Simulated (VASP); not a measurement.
# CsBr (Pm-3m) in VASP: a series of runs

The runs below take CsBr through single point, with LDA, PBEsol.

Everything below comes from runs of VASP 6.6.1. Logs are shortened: lines on timing, memory, paths and dates and some standing lists are left out, and cuts for length are marked.

## Step 1: The cell of the first run

Symmetry: Pm-3m, No. 221, cubic system. Conventional cell: a = 4.326 Å, b = 4.326 Å, c = 4.326 Å, α = 90.00°, β = 90.00°, γ = 90.00°. Cs (site symmetry m-3m) has 8 Br at 3.75 Å and 6 Cs at 4.33 Å within 4.9 Å. Br (site symmetry m-3m) has 8 Cs at 3.75 Å and 6 Br at 4.33 Å within 4.9 Å.

## Step 2: Single point, LDA

File INCAR:

```
PREC     = Accurate       # precision mode
ENCUT    = 500            # plane-wave cutoff, eV
EDIFF    = 1E-6           # SCF threshold, eV
ISMEAR   = -1             # smearing method
SIGMA    = 0.05           # smearing width, eV
LREAL    = False          # projectors in reciprocal space
LASPH    = True           # aspherical terms in the spheres
NELM     = 120            # most SCF steps
ALGO     = Normal         # electronic algorithm
ISIF     = 2              # what is computed and relaxed
LWAVE    = False          # write WAVECAR
LCHARG   = True           # write CHGCAR
GGA      = CA             # functional
LELF     = True           # ELF
LVHAR    = True         
NBANDS   = 15             # bands
GGA_COMPAT= False
```

File KPOINTS:

```
regular mesh
0
Gamma
  6 6 6
```

File POSCAR:

```
CsBr
1.0
    4.3256222200      0.0000000000      0.0000000000
    0.0000000000      4.3256222200      0.0000000000
    0.0000000000      0.0000000000      4.3256222200
Cs Br
1 1
Direct
    0.0000000000      0.0000000000      0.0000000000
    0.5000000000      0.5000000000      0.5000000000
```

Potentials or basis: VASP PAW LDA potentials, release 64 (Cs_sv, Br).

The run is started by

```bash
> cat potpaw_LDA.64/Cs_sv/POTCAR potpaw_LDA.64/Br/POTCAR > POTCAR
> mpirun -np 1 vasp_std > vasp.out
```

OUTCAR:

```text
PREC = Accurate
   ENCUT = 500
   EDIFF = 1E-6
   ISMEAR = -1
   LREAL = False
   LASPH = True
   NELM = 120
   ISIF = 2
   GGA = CA

 ion  position               nearest neighbor table
   1  0.000  0.000  0.000-
   2  0.500  0.500  0.500-

  LATTYP: Found a simple cubic cell.
 ALAT       =     4.3256222200

  Lattice vectors:

 A1 = (   4.3256222200,   0.0000000000,   0.0000000000)
 A2 = (   0.0000000000,   4.3256222200,   0.0000000000)
 A3 = (   0.0000000000,   0.0000000000,   4.3256222200)

Analysis of symmetry for initial positions (statically):
=====================================================================
 Subroutine PRICEL returns:
 Original cell was already a primitive cell.

 Routine SETGRP: Setting up the symmetry group for a
 simple cubic supercell.

 Subroutine GETGRP returns: Found 48 space group operations
 (whereof 48 operations were pure point group operations)
 out of a pool of 48 trial point group operations.

The static configuration has the point symmetry O_h .

Analysis of symmetry for dynamics (positions and initial velocities):
=====================================================================
 Subroutine PRICEL returns:
 Original cell was already a primitive cell.

 Routine SETGRP: Setting up the symmetry group for a
 simple cubic supercell.

 Subroutine GETGRP returns: Found 48 space group operations
 (whereof 48 operations were pure point group operations)
 out of a pool of 48 trial point group operations.

The dynamic configuration has the point symmetry O_h .

 Subroutine INISYM returns: Found 48 space group operations
 (whereof 48 operations are pure point group operations),
 and found     1 'primitive' translations

----------------------------------------------------------------------------------------

                                     Primitive cell

  volume of cell :      80.9368

  direct lattice vectors                    reciprocal lattice vectors
     4.325622220  0.000000000  0.000000000     0.231180614  0.000000000  0.000000000
     0.000000000  4.325622220  0.000000000     0.000000000  0.231180614  0.000000000
     0.000000000  0.000000000  4.325622220     0.000000000  0.000000000  0.231180614

  length of vectors
     4.325622220  4.325622220  4.325622220     0.231180614  0.231180614  0.231180614

  position of ions in fractional coordinates (direct lattice)
     0.000000000  0.000000000  0.000000000
     0.500000000  0.500000000  0.500000000

  ion indices of the primitive-cell ions
   primitive index   ion index
                 1           1
                 2           2

----------------------------------------------------------------------------------------

 KPOINTS: regular mesh

Automatic generation of k-mesh.
 Grid dimensions read from file:
 generate k-points for:    6    6    6

 Generating k-lattice:

  Cartesian coordinates                     Fractional coordinates (reciprocal lattice)
     0.038530102  0.000000000  0.000000000     0.166666667  0.000000000  0.000000000
     0.000000000  0.038530102  0.000000000     0.000000000  0.166666667  0.000000000
     0.000000000  0.000000000  0.038530102     0.000000000  0.000000000  0.166666667

  Length of vectors
     0.038530102  0.038530102  0.038530102

  Shift w.r.t. Gamma in fractional coordinates (k-lattice)
     0.000000000  0.000000000  0.000000000

 Subroutine IBZKPT returns following result:
 ===========================================

 Found     20 irreducible k-points:

 Following reciprocal coordinates:
            Coordinates               Weight
  0.000000  0.000000  0.000000      1.000000
  0.166667  0.000000  0.000000      6.000000
  0.333333  0.000000  0.000000      6.000000
  0.500000  0.000000  0.000000      3.000000
  0.166667  0.166667  0.000000     12.000000
  0.333333  0.166667  0.000000     24.000000
[... 12 lines left out ...]
  0.500000  0.500000  0.333333      6.000000
  0.500000  0.500000  0.500000      1.000000
   k-points           NKPTS =     20   k-points in BZ     NKDIM =     20   number of bands    NBANDS=     15
   number of dos      NEDOS =    301   number of ions     NIONS =      2
   total plane-waves  NPLWV =  32768
   dimension x,y,z NGX =    32 NGY =   32 NGZ =   32
   dimension x,y,z NGXF=    64 NGYF=   64 NGZF=   64
   ions per type =               1   1
   NGX,Y,Z   is equivalent  to a cutoff of  12.30, 12.30, 12.30 a.u.
   NGXF,Y,Z  is equivalent  to a cutoff of  24.60, 24.60, 24.60 a.u.
 SYSTEM =  unknown system
   PREC   = accura    normal or accurate (medium, high low for compatibility)
   ISTART =      0    job   : 0-new  1-cont  2-samecut
   ICHARG =      2    charge: 1-file 2-atom 10-const
   ISPIN  =      1    spin polarized calculation?
   LNONCOLLINEAR =      F non collinear calculations
   LSORBIT =      F    spin-orbit coupling
   LASPH  =      T    aspherical Exc in radial PAW
   ENCUT  =  500.0 eV  36.75 Ry    6.06 a.u.   7.89  7.89  7.89*2*pi/ulx,y,z
   NELM   =    120;   NELMIN=  2; NELMDL= -5     # of ELM steps
   EDIFF  = 0.1E-05   stopping-criterion for ELM
   LREAL  =      F    real-space projection
   EDIFFG = 0.1E-04   stopping-criterion for IOM
   NSW    =      0    number of steps for IOM
   IBRION =     -1    ionic relax: 0-MD 1-quasi-New 2-CG
   NFREE  =      0    steps in history (QN), initial steepest desc. (CG)
   ISIF   =      2    stress and relaxation
   ISYM   =      2    0-nonsym 1-usesym 2-fastsym
   POTIM  = 0.5000    time-step for ionic-motion
   TEBEG  =    0.0;   TEEND  =   0.0 temperature during run
   PSTRESS=    0.0 pullay stress
   NELECT =      16.0000    total number of electrons
   NUPDOWN=      -1.0000    fix difference up-down
   EMIN   =  10.00;   EMAX   =-10.00  energy-range for DOS
   EFERMI =   0.00;   METHOD = LEGACY
   ISMEAR =    -1;   SIGMA  =   0.05  broadening in eV -4-tet -1-fermi 0-gaus
   EFERMI_NEDOS =   21; number of points for ismear=-14 and -15
   IALGO  =     38    algorithm
   IMIX   =      4    mixing-type and parameters
     AMIX     =   0.40;   BMIX     =  1.00
     AMIX_MAG =   1.60;   BMIX_MAG =  1.00
  volume/ion in A,a.u.               =      40.47       273.09
  Fermi-wavevector in a.u.,A,eV,Ry     =   0.953673  1.802181 12.374397  0.909493
  Thomas-Fermi vector in A             =   2.082350
   LORBIT       =      0    0 simple, 1 ext, 2 COOP (PROOUT), +10 PAW based schemes
   GGA     = CA    functional components
   LHFCALC =     F    Hartree Fock is set to
   AEXX    =    0.0000 exact exchange contribution
   IVDW    =     0    specifies the selected vdW correction
   LEPSILON=     F    determine dielectric tensor
   LRPA    =     F    only Hartree local field effects (RPA)
 non-spin polarized calculation
  energy-cutoff  :      500.00
  volume of cell :       80.94
 maximum number of plane-waves:      2103
 NGX is ok and might be reduce to    32
   NGX = 15   NGY = 15   NGZ = 15

 number of electron      16.0000001 magnetization

 Free energy of the ion-electron system (eV)
  ---------------------------------------------------
  ext. energy  EPLUGINS =         0.00000000
  ---------------------------------------------------
  free energy    TOTEN  =        -6.72824407 eV

  energy without entropy =       -6.72824407  energy(sigma->0) =       -6.72824407

 E-fermi :   0.6079     XC(G=0):  -8.2995

 val. band max:       -0.5475807757   @ k =   0.5000   0.5000   0.0000
 cond. band min:       3.4873286337   @ k =   0.0000   0.0000   0.0000
 fundamental gap:      4.0349094094
 Fermi energy:         0.6079155031

 k-point     1 :       0.0000    0.0000    0.0000
  band No.  band energies     occupation
      1     -20.3048      2.00000
      2     -12.9107      2.00000
      3      -6.9040      2.00000
      4      -6.9040      2.00000
      5      -6.9040      2.00000
      6      -0.5563      2.00000
      7      -0.5563      2.00000
      8      -0.5563      2.00000
      9       3.4873      0.00000
     10       4.1474      0.00000
     11       4.1474      0.00000
     12       8.4005      0.00000
     13       8.4005      0.00000
     14       8.4005      0.00000
     15      11.3162      0.00000

 k-point     2 :       0.1667    0.0000    0.0000
  band No.  band energies     occupation
      1     -20.2924      2.00000
      2     -12.9130      2.00000
      3      -7.0109      2.00000
      4      -6.8790      2.00000
      5      -6.8790      2.00000
      6      -0.9781      2.00000
      7      -0.6049      2.00000
      8      -0.6049      2.00000
      9       4.1474      0.00000
     10       4.3223      0.00000
     11       4.7435      0.00000
     12       8.2354      0.00000
     13       8.2354      0.00000
     14       8.5395      0.00000
     15       9.9071      0.00000

 k-point     3 :       0.3333    0.0000    0.0000
  band No.  band energies     occupation
      1     -20.2675      2.00000
      2     -12.9191      2.00000
      3      -7.2050      2.00000
      4      -6.8279      2.00000
      5      -6.8279      2.00000
      6      -1.6246      2.00000
      7      -0.7056      2.00000
      8      -0.7056      2.00000
      9       4.7849      0.00000
     10       5.4970      0.00000
     11       6.0639      0.00000
     12       8.0867      0.00000
     13       8.0867      0.00000
     14       8.2892      0.00000
     15       8.8808      0.00000
[... 271 lines left out ...]
 k-point    19 :       0.5000    0.5000    0.3333
  band No.  band energies     occupation
      1     -20.1817      2.00000
      2     -12.7577      2.00000
      3      -7.3503      2.00000
      4      -7.3503      2.00000
      5      -7.1716      2.00000
      6      -1.5748      2.00000
      7      -1.5748      2.00000
      8      -1.4773      2.00000
      9       6.7417      0.00000
     10       6.7759      0.00000
     11       7.0360      0.00000
     12       7.0360      0.00000
     13       8.8662      0.00000
     14       8.8662      0.00000
     15      10.5818      0.00000

 k-point    20 :       0.5000    0.5000    0.5000
  band No.  band energies     occupation
      1     -20.1715      2.00000
      2     -12.7392      2.00000
      3      -7.3036      2.00000
      4      -7.3036      2.00000
      5      -7.3036      2.00000
      6      -1.7186      2.00000
      7      -1.7186      2.00000
      8      -1.7186      2.00000
      9       7.4945      0.00000
     10       7.4945      0.00000
     11       7.4945      0.00000
     12       8.2199      0.00000
     13       8.2199      0.00000
     14       8.2199      0.00000
     15      10.6358      0.00000

------------------------ aborting loop because EDIFF is reached ----------------------------------------

  FORCE on cell =-STRESS in cart. coord.  units (eV):
  Direction    XX          YY          ZZ          XY          YZ          ZX
  --------------------------------------------------------------------------------------
  -------------------------------------------------------------------------------------
  Total       -0.9721679     -0.9721679     -0.9721679      0.0000000      0.0000000      0.0000000
  in kB      -19.2444759    -19.2444759    -19.2444759      0.0000000      0.0000000      0.0000000
  external PRESSURE =     -19.2444759 kB  Pullay stress =       0.0000000 kB

 VOLUME and BASIS-vectors are now :
 -----------------------------------------------------------------------------
  energy-cutoff  :      500.00
  volume of cell :       80.94
      direct lattice vectors                 reciprocal lattice vectors
     4.325622220  0.000000000  0.000000000     0.231180614  0.000000000  0.000000000
     0.000000000  4.325622220  0.000000000     0.000000000  0.231180614  0.000000000
     0.000000000  0.000000000  4.325622220     0.000000000  0.000000000  0.231180614

 POSITION                                       TOTAL-FORCE (eV/Angst)
 -----------------------------------------------------------------------------------
      0.00000      0.00000      0.00000         0.000000      0.000000      0.000000
      2.16281      2.16281      2.16281         0.000000      0.000000      0.000000
 -----------------------------------------------------------------------------------
    total drift:                                0.000000      0.000000     -0.000000

  FREE ENERGIE OF THE ION-ELECTRON SYSTEM (eV)
  ---------------------------------------------------
  free  energy   TOTEN  =        -6.7282440652 eV

  energy  without entropy=       -6.7282440651  energy(sigma->0) =       -6.72824407
```

It took 23 s on 1 thread of Intel Xeon Platinum 8259CL at 2.50GHz (Skylake/Cascade Lake), shared host; peak memory 0.16 GiB.

What came out:

- Free energy: -6.7282 eV
- Pressure: -1.9 GPa
- Band gap on the k mesh: 4.03 eV (least direct gap 4.04 eV)

Caveat: spin-orbit coupling is left out, which moves the levels of the heavy elements.

## Step 3: Single point, LDA

This run uses another cell than the first one, of 41.28 Å³/atom.

File INCAR:

```
PREC     = Accurate       # precision mode
ENCUT    = 500            # plane-wave cutoff, eV
EDIFF    = 1E-6           # SCF threshold, eV
ISMEAR   = -1             # smearing method
SIGMA    = 0.05           # smearing width, eV
LREAL    = F              # projectors in reciprocal space
LASPH    = T              # aspherical terms in the spheres
NELM     = 120            # most SCF steps
ALGO     = Normal         # electronic algorithm
ISIF     = 2              # what is computed and relaxed
LWAVE    = F              # write WAVECAR
LCHARG   = T              # write CHGCAR
GGA      = CA             # functional
LELF     = T              # ELF
LVHAR    = T            
NBANDS   = 15             # bands
GGA_COMPAT= F
```

File KPOINTS:

```
Automatic mesh
0
Gamma
  6 6 6
```

File POSCAR:

```
CsBr
1.0
    4.3542695596      0.0000000000      0.0000000000
    0.0000000000      4.3542695596      0.0000000000
    0.0000000000      0.0000000000      4.3542695596
Cs Br
1 1
Direct
    0.0000000000      0.0000000000      0.0000000000
    0.5000000000      0.5000000000      0.5000000000
```

Potentials or basis: VASP PAW LDA potentials, release 64 (Cs_sv, Br).

The run is started by

```bash
> cat potpaw_LDA.64/Cs_sv/POTCAR potpaw_LDA.64/Br/POTCAR > POTCAR
> mpirun -np 1 vasp_std > vasp.out
```

Wall time 20 s (1 thread of Intel Xeon Platinum 8259CL at 2.50GHz (Skylake/Cascade Lake), shared host); peak memory 0.16 GiB.

It converged, with:

```
Free energy            : -6.7080 eV
Pressure               : -2.1 GPa
Band gap on the k mesh : 3.96 eV (least direct gap 3.97 eV)
```

Levels at points of the mesh, in eV from the valence-band top:
| k point | band 6 | band 7 | band 8 | band 9 | band 10 | band 11 |
| --- | --- | --- | --- | --- | --- | --- |
| (0.00, 0.00, 0.00) | -0.02 | -0.02 | -0.02 | 3.96 | 4.71 | 4.71 |
| (0.50, 0.00, 0.00) | -1.31 | -0.20 | -0.20 | 5.68 | 6.82 | 7.19 |
| (0.50, 0.50, 0.00) | -0.58 | -0.58 | 0.00 | 4.95 | 5.22 | 7.02 |
| (0.50, 0.50, 0.50) | -1.13 | -1.13 | -1.13 | 7.95 | 7.95 | 7.95 |

Caveat: spin-orbit coupling is left out, which moves the levels of the heavy elements.

(Part 1 of 2 ends here.)
